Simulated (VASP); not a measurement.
A run of VASP 6.6.1:

INCAR

```
SYSTEM = HfZr3Te8
  PREC = Accurate
  ENCUT = 520
  EDIFF = 1E-7
  ISMEAR = 0
  SIGMA = 0.1
  LREAL = .False.
  LASPH = .True.
  NELM = 100
  ALGO = Normal
  ISIF = 2
  LWAVE = .False.
  LCHARG = .True.
  GGA = PE
  LELF = .True.
  LVHAR = .True.
  NBANDS = 59
```

File KPOINTS:

```
regular mesh
0
Gamma
  6 6 6
  0 0 0
```

POSCAR

```
HfZr3Te8
1.0
    7.9399511746      0.0000000000      0.0000000000
   -3.9699755873      6.8761994220      0.0000000000
    0.0000000000      0.0000000000      7.0949992000
Zr Hf Te
3 1 8
Direct
    0.0000000000      0.5000000000      0.0000000000
    0.5000000000      0.0000000000      0.0000000000
    0.5000000000      0.5000000000      0.0000000000
    0.0000000000      0.0000000000      0.0000000000
    0.1656575000      0.3313150000      0.2528850000
    0.1656575000      0.8343425000      0.2528850000
    0.6666666667      0.3333333333      0.2540580000
    0.6686850000      0.8343425000      0.2528850000
    0.3313150000      0.1656575000      0.7471150000
    0.3333333333      0.6666666667      0.7459420000
    0.8343425000      0.1656575000      0.7471150000
    0.8343425000      0.6686850000      0.7471150000
```

Potentials or basis: VASP PAW PBE potentials, release 64 (Zr_sv, Hf_pv, Te).

Run with:

```console
$ cat potpaw_PBE.64/Zr_sv/POTCAR potpaw_PBE.64/Hf_pv/POTCAR potpaw_PBE.64/Te/POTCAR > POTCAR
$ mpirun -np 1 vasp_std > vasp.out
```

Hardware: 1 thread of Intel Xeon 8259CL, on a shared host.

Question: How long does it take, and how much memory?

Answer: It took 52 min on 1 thread of Intel Xeon 8259CL (shared host), peak memory 0.9 GiB. Counts: scf iterations 17, k points 34.
